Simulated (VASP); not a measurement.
# W16Cl in VASP: single point with PBE

Aim: the single point of W16Cl with PBE.

All numbers are computed with VASP 6.6.1; they aren't measurements. Logs are shortened: lines on timing, memory, paths and dates and some standing lists are left out, and cuts for length are marked.

### Step 1. The cell of the first run

The cell holds a slab with vacuum, 17 atoms: a = 6.367 Å, b = 6.367 Å, c = 20.143 Å, α = 90.00°, β = 90.00°, γ = 90.00°.

### Step 2. Single point, PBE

File INCAR:

```
ALGO = Normal
DIPOL = 0.5 0.5 0.330
EDIFF = 1E-6
ENCUT = 520
GGA = PE
IDIPOL = 3
ISIF = 2
ISMEAR = 0
LASPH = True
LCHARG = False
LDIPOL = True
LREAL = Auto
LWAVE = False
NBANDS = 130
NELM = 60
PREC = Accurate
SIGMA = 0.1
```

File KPOINTS:

```
k-points
0
Gamma
  4 4 1
```

File POSCAR:

```
W16Cl
1.0
    6.3673983380      0.0000000000      0.0000000000
    0.0000000000      6.3673983380      0.0000000000
    0.0000000000      0.0000000000     20.1425770443
W Cl
16 1
Direct
    0.2500000000      0.2500000000      0.1985843217
    0.2500000000      0.7500000000      0.1985843217
    0.7500000000      0.2500000000      0.1985843217
    0.7500000000      0.7500000000      0.1985843217
    0.0000000000      0.0000000000      0.2776134142
    0.0000000000      0.5000000000      0.2776134142
    0.5000000000      0.0000000000      0.2776134142
    0.5000000000      0.5000000000      0.2776134142
    0.2500000000      0.2500000000      0.3599451664
    0.2500000000      0.7500000000      0.3599451664
    0.7500000000      0.2500000000      0.3599451664
    0.7500000000      0.7500000000      0.3599451664
    0.0000000000      0.0000000000      0.4290700751
    0.0000000000      0.5000000000      0.4290700751
    0.5000000000      0.0000000000      0.4290700751
    0.5000000000      0.5000000000      0.4290700751
    0.0625000000      0.0625000000      0.5421436483
```

Potentials or basis: VASP PAW PBE potentials, release 64 (W_sv, Cl).

On the command line:

```bash
$ cat potpaw_PBE.64/W_sv/POTCAR potpaw_PBE.64/Cl/POTCAR > POTCAR
$ mpirun -np 1 vasp_std > vasp.out
```

OUTCAR:

```text
EDIFF = 1E-6
   ENCUT = 520
   GGA = PE
   ISIF = 2
   ISMEAR = 0
   LASPH = True
   LREAL = Auto
   NELM = 60
   PREC = Accurate

 ion  position               nearest neighbor table
   1  0.250  0.250  0.199-   5 2.76   6 2.76   7 2.76   8 2.76   2 3.18   3 3.18   2 3.18   3 3.18
                             9 3.25
   2  0.250  0.750  0.199-   5 2.76   6 2.76   7 2.76   8 2.76   1 3.18   4 3.18   1 3.18   4 3.18
                            10 3.25
   3  0.750  0.250  0.199-   5 2.76   6 2.76   7 2.76   8 2.76   1 3.18   4 3.18   4 3.18   1 3.18
                            11 3.25
   4  0.750  0.750  0.199-   5 2.76   6 2.76   7 2.76   8 2.76   2 3.18   3 3.18   3 3.18   2 3.18
                            12 3.25
   5  0.000  0.000  0.278-   1 2.76   2 2.76   3 2.76   4 2.76   9 2.80  10 2.80  11 2.80  12 2.80
                            13 3.05   7 3.18   6 3.18   6 3.18   7 3.18
   6  0.000  0.500  0.278-   1 2.76   2 2.76   3 2.76   4 2.76   9 2.80  10 2.80  11 2.80  12 2.80
                            14 3.05   8 3.18   5 3.18   5 3.18   8 3.18
   7  0.500  0.000  0.278-   1 2.76   2 2.76   3 2.76   4 2.76   9 2.80  10 2.80  11 2.80  12 2.80
                            15 3.05   8 3.18   5 3.18   8 3.18   5 3.18
   8  0.500  0.500  0.278-   1 2.76   2 2.76   3 2.76   4 2.76   9 2.80  10 2.80  11 2.80  12 2.80
                            16 3.05   7 3.18   6 3.18   7 3.18   6 3.18
   9  0.250  0.250  0.360-  13 2.65  14 2.65  15 2.65  16 2.65   5 2.80   6 2.80   7 2.80   8 2.80
                            10 3.18  11 3.18  10 3.18  11 3.18   1 3.25
  10  0.250  0.750  0.360-  13 2.65  14 2.65  15 2.65  16 2.65   5 2.80   6 2.80   7 2.80   8 2.80
                             9 3.18  12 3.18   9 3.18  12 3.18   2 3.25
  11  0.750  0.250  0.360-  13 2.65  14 2.65  15 2.65  16 2.65   5 2.80   6 2.80   7 2.80   8 2.80
                             9 3.18  12 3.18  12 3.18   9 3.18   3 3.25
  12  0.750  0.750  0.360-  13 2.65  14 2.65  15 2.65  16 2.65   5 2.80   6 2.80   7 2.80   8 2.80
                            10 3.18  11 3.18  11 3.18  10 3.18   4 3.25
  13  0.000  0.000  0.429-  17 2.35  10 2.65  11 2.65  12 2.65   9 2.65   5 3.05  15 3.18  14 3.18
                            14 3.18  15 3.18
  14  0.000  0.500  0.429-   9 2.65  10 2.65  11 2.65  12 2.65   6 3.05  13 3.18  16 3.18  13 3.18
                            16 3.18
  15  0.500  0.000  0.429-   9 2.65  10 2.65  11 2.65  12 2.65   7 3.05  13 3.18  16 3.18  16 3.18
                            13 3.18
  16  0.500  0.500  0.429-   9 2.65  10 2.65  11 2.65  12 2.65   8 3.05  14 3.18  15 3.18  15 3.18
                            14 3.18
  17  0.062  0.062  0.542-  13 2.35

  LATTYP: Found a simple tetragonal cell.
 ALAT       =     6.3673983380
 C/A-ratio  =     3.1633920127

  Lattice vectors:

 A1 = (   6.3673983380,   0.0000000000,   0.0000000000)
 A2 = (   0.0000000000,   6.3673983380,   0.0000000000)
 A3 = (   0.0000000000,   0.0000000000,  20.1425770443)

Analysis of symmetry for initial positions (statically):
=====================================================================
 Subroutine PRICEL returns:
 Original cell was already a primitive cell.

 Routine SETGRP: Setting up the symmetry group for a
 simple tetragonal supercell.

 Subroutine GETGRP returns: Found  2 space group operations
 (whereof  2 operations were pure point group operations)
 out of a pool of 16 trial point group operations.

The static configuration has the point symmetry C_1h.

Analysis of symmetry for dynamics (positions and initial velocities):
=====================================================================
 Subroutine PRICEL returns:
 Original cell was already a primitive cell.

 Routine SETGRP: Setting up the symmetry group for a
 simple tetragonal supercell.

 Subroutine GETGRP returns: Found  2 space group operations
 (whereof  2 operations were pure point group operations)
 out of a pool of 16 trial point group operations.

The dynamic configuration has the point symmetry C_1h.

 Subroutine INISYM returns: Found  2 space group operations
 (whereof  2 operations are pure point group operations),
 and found     1 'primitive' translations

----------------------------------------------------------------------------------------

                                     Primitive cell

  volume of cell :     816.6558

  direct lattice vectors                    reciprocal lattice vectors
     6.367398338  0.000000000  0.000000000     0.157050014  0.000000000  0.000000000
     0.000000000  6.367398338  0.000000000     0.000000000  0.157050014  0.000000000
     0.000000000  0.000000000 20.142577044     0.000000000  0.000000000  0.049646080

  length of vectors
     6.367398338  6.367398338 20.142577044     0.157050014  0.157050014  0.049646080

  position of ions in fractional coordinates (direct lattice)
     0.250000000  0.250000000  0.198584322
     0.250000000  0.750000000  0.198584322
     0.750000000  0.250000000  0.198584322
     0.750000000  0.750000000  0.198584322
     0.000000000  0.000000000  0.277613414
     0.000000000  0.500000000  0.277613414
[... 9 lines left out ...]
     0.500000000  0.500000000  0.429070075
     0.062500000  0.062500000  0.542143648

  ion indices of the primitive-cell ions
   primitive index   ion index
                 1           1
                 2           2
                 3           3
                 4           4
                 5           5
                 6           6
[... 9 lines left out ...]
                16          16
                17          17

----------------------------------------------------------------------------------------

 KPOINTS: k-points

Automatic generation of k-mesh.
 Grid dimensions read from file:
 generate k-points for:    4    4    1

 Generating k-lattice:

  Cartesian coordinates                     Fractional coordinates (reciprocal lattice)
     0.039262504  0.000000000  0.000000000     0.250000000  0.000000000  0.000000000
     0.000000000  0.039262504  0.000000000     0.000000000  0.250000000  0.000000000
     0.000000000  0.000000000  0.049646080     0.000000000  0.000000000  1.000000000

  Length of vectors
     0.039262504  0.039262504  0.049646080

  Shift w.r.t. Gamma in fractional coordinates (k-lattice)
     0.000000000  0.000000000  0.000000000

 Subroutine IBZKPT returns following result:
 ===========================================

 Found      7 irreducible k-points:

 Following reciprocal coordinates:
            Coordinates               Weight
  0.000000  0.000000  0.000000      1.000000
  0.250000  0.000000  0.000000      4.000000
  0.500000  0.000000  0.000000      2.000000
  0.250000  0.250000  0.000000      2.000000
 -0.250000  0.250000  0.000000      2.000000
  0.500000  0.250000  0.000000      4.000000
  0.500000  0.500000  0.000000      1.000000
   k-points           NKPTS =      7   k-points in BZ     NKDIM =      7   number of bands    NBANDS=    130
   number of dos      NEDOS =    301   number of ions     NIONS =     17
   total plane-waves  NPLWV = 345600
   dimension x,y,z NGX =    48 NGY =   48 NGZ =  150
   dimension x,y,z NGXF=    96 NGYF=   96 NGZF=  300
   ions per type =              16   1
   NGX,Y,Z   is equivalent  to a cutoff of  12.53, 12.53, 12.38 a.u.
   NGXF,Y,Z  is equivalent  to a cutoff of  25.06, 25.06, 24.76 a.u.
 SYSTEM =  unknown system
   PREC   = accura    normal or accurate (medium, high low for compatibility)
   ISTART =      0    job   : 0-new  1-cont  2-samecut
   ICHARG =      2    charge: 1-file 2-atom 10-const
   ISPIN  =      1    spin polarized calculation?
   LNONCOLLINEAR =      F non collinear calculations
   LSORBIT =      F    spin-orbit coupling
   LASPH  =      T    aspherical Exc in radial PAW
   ENCUT  =  520.0 eV  38.22 Ry    6.18 a.u.  11.84 11.84 37.45*2*pi/ulx,y,z
   NELM   =     60;   NELMIN=  2; NELMDL= -5     # of ELM steps
   EDIFF  = 0.1E-05   stopping-criterion for ELM
   LREAL  =      T    real-space projection
   EDIFFG = 0.1E-04   stopping-criterion for IOM
   NSW    =      0    number of steps for IOM
   IBRION =     -1    ionic relax: 0-MD 1-quasi-New 2-CG
   NFREE  =      0    steps in history (QN), initial steepest desc. (CG)
   ISIF   =      2    stress and relaxation
   ISYM   =      2    0-nonsym 1-usesym 2-fastsym
   POTIM  = 0.5000    time-step for ionic-motion
   TEBEG  =    0.0;   TEEND  =   0.0 temperature during run
   PSTRESS=    0.0 pullay stress
   NELECT =     231.0000    total number of electrons
   NUPDOWN=      -1.0000    fix difference up-down
   EMIN   =  10.00;   EMAX   =-10.00  energy-range for DOS
   EFERMI =   0.00;   METHOD = LEGACY
   ISMEAR =     0;   SIGMA  =   0.10  broadening in eV -4-tet -1-fermi 0-gaus
   EFERMI_NEDOS =   21; number of points for ismear=-14 and -15
   IALGO  =     38    algorithm
   IMIX   =      4    mixing-type and parameters
     AMIX     =   0.40;   BMIX     =  1.00
     AMIX_MAG =   1.60;   BMIX_MAG =  1.00
  volume/ion in A,a.u.               =      48.04       324.18
  Fermi-wavevector in a.u.,A,eV,Ry     =   1.074647  2.030788 15.712906  1.154866
  Thomas-Fermi vector in A             =   2.210481
   LORBIT       =      0    0 simple, 1 ext, 2 COOP (PROOUT), +10 PAW based schemes
   GGA     = PE    functional components
   LHFCALC =     F    Hartree Fock is set to
   AEXX    =    0.0000 exact exchange contribution
   IVDW    =     0    specifies the selected vdW correction
   LEPSILON=     F    determine dielectric tensor
   LRPA    =     F    only Hartree local field effects (RPA)
 non-spin polarized calculation
 Gauss-broadening in eV      SIGMA  =   0.10
  energy-cutoff  :      520.00
  volume of cell :      816.66
 maximum number of plane-waves:     22040
   NGX = 23   NGY = 23   NGZ = 75

 dipolmoment           0.000000      0.000000     -0.037012 electrons x Angstroem

 number of electron     230.9999963 magnetization

 dipolmoment           0.000000      0.000000      0.106117 electrons x Angstroem

 Free energy of the ion-electron system (eV)
  ---------------------------------------------------
  ext. energy  EPLUGINS =         0.00000000
  ---------------------------------------------------
  free energy    TOTEN  =      -190.57236185 eV

  energy without entropy =     -190.42791480  energy(sigma->0) =     -190.50013832

 E-fermi :   0.7831     XC(G=0):  -5.6707

 val. band max:        0.7783764331   @ k =   0.5000   0.0000   0.0000
 cond. band min:       0.7838051026   @ k =   0.5000   0.0000   0.0000
 fundamental gap:      0.0054286695
 Fermi energy:         0.7830639166

 k-point     1 :       0.0000    0.0000    0.0000
  band No.  band energies     occupation
      1     -73.0925      2.00000
      2     -73.0422      2.00000
      3     -73.0293      2.00000
      4     -73.0268      2.00000
      5     -73.0218      2.00000
      6     -73.0184      2.00000
[... 119 lines left out ...]
    126       2.4775      0.00000
    127       2.5067      0.00000

 k-point     2 :       0.2500    0.0000    0.0000
  band No.  band energies     occupation
      1     -73.0861      2.00000
      2     -73.0465      2.00000
      3     -73.0395      2.00000
      4     -73.0273      2.00000
      5     -73.0192      2.00000
      6     -73.0133      2.00000
[... 769 lines left out ...]
    126       2.1321      0.00000
    127       2.1539      0.00000
 [bands above 127 left out]

------------------------ aborting loop because EDIFF is reached ----------------------------------------

 vacuum level on the upper side and lower side of the slab       (xc-potential included)         0.012        -0.438

  FORCE on cell =-STRESS in cart. coord.  units (eV):
  Direction    XX          YY          ZZ          XY          YZ          ZX
  --------------------------------------------------------------------------------------
  -------------------------------------------------------------------------------------
  Total      -22.9332180    -22.9332180    -10.3056375      0.2714759      0.1785744      0.1785732
  in kB      -44.9921253    -44.9921253    -20.2183808      0.5326020      0.3503408      0.3503385
  external PRESSURE =     -36.7342104 kB  Pullay stress =       0.0000000 kB

 VOLUME and BASIS-vectors are now :
 -----------------------------------------------------------------------------
  energy-cutoff  :      520.00
  volume of cell :      816.66
      direct lattice vectors                 reciprocal lattice vectors
     6.367398338  0.000000000  0.000000000     0.157050014  0.000000000  0.000000000
     0.000000000  6.367398338  0.000000000     0.000000000  0.157050014  0.000000000
     0.000000000  0.000000000 20.142577044     0.000000000  0.000000000  0.049646080

 POSITION                                       TOTAL-FORCE (eV/Angst)
 -----------------------------------------------------------------------------------
      1.59185      1.59185      4.00000         0.031859      0.031859      1.988120
      1.59185      4.77555      4.00000         0.013300     -0.016508      1.979930
      4.77555      1.59185      4.00000        -0.016508      0.013300      1.979930
      4.77555      4.77555      4.00000        -0.007035     -0.007035      1.994718
      0.00000      0.00000      5.59185        -0.014274     -0.014274     -2.065289
      0.00000      3.18370      5.59185        -0.023932      0.017422     -1.987012
[... 9 lines left out ...]
      3.18370      3.18370      8.64258        -0.037787     -0.037787      0.146408
      0.39796      0.39796     10.92017        -0.000918     -0.000918      0.018786
 -----------------------------------------------------------------------------------
    total drift:                               -0.000077     -0.000077      0.005535

  FREE ENERGIE OF THE ION-ELECTRON SYSTEM (eV)
  ---------------------------------------------------
  free  energy   TOTEN  =      -190.5723618454 eV

  energy  without entropy=     -190.4279148034  energy(sigma->0) =     -190.50013832

 vacuum level on the upper side and lower side of the slab         5.239         4.775
```

Wall time 79 min (1 thread of Intel Xeon 8259CL, shared host); peak memory 0.97 GiB.

What came out:

```
Free energy            : -190.5724 eV
Largest force          : 2.224 eV/Å
Band gap on the k mesh : zero (an odd number of electrons rules out a gap without spin polarisation)
```

Forces on the atoms (eV/Å):
```
W    0.032  0.032  1.988
W    0.013 -0.017  1.980
W   -0.017  0.013  1.980
W   -0.007 -0.007  1.995
W   -0.014 -0.014 -2.065
W   -0.024  0.017 -1.987
W    0.017 -0.024 -1.987
W    0.009  0.009 -2.224
W    0.110  0.110 -0.379
W    0.141 -0.124 -0.241
W   -0.124  0.141 -0.241
W   -0.303 -0.303 -0.238
W    0.013  0.013  1.463
W    0.034  0.158 -0.104
W    0.158  0.034 -0.104
W   -0.038 -0.038  0.146
Cl  -0.001 -0.001  0.019
```

Caveat: spin-orbit coupling is left out, which moves the levels of the heavy elements.
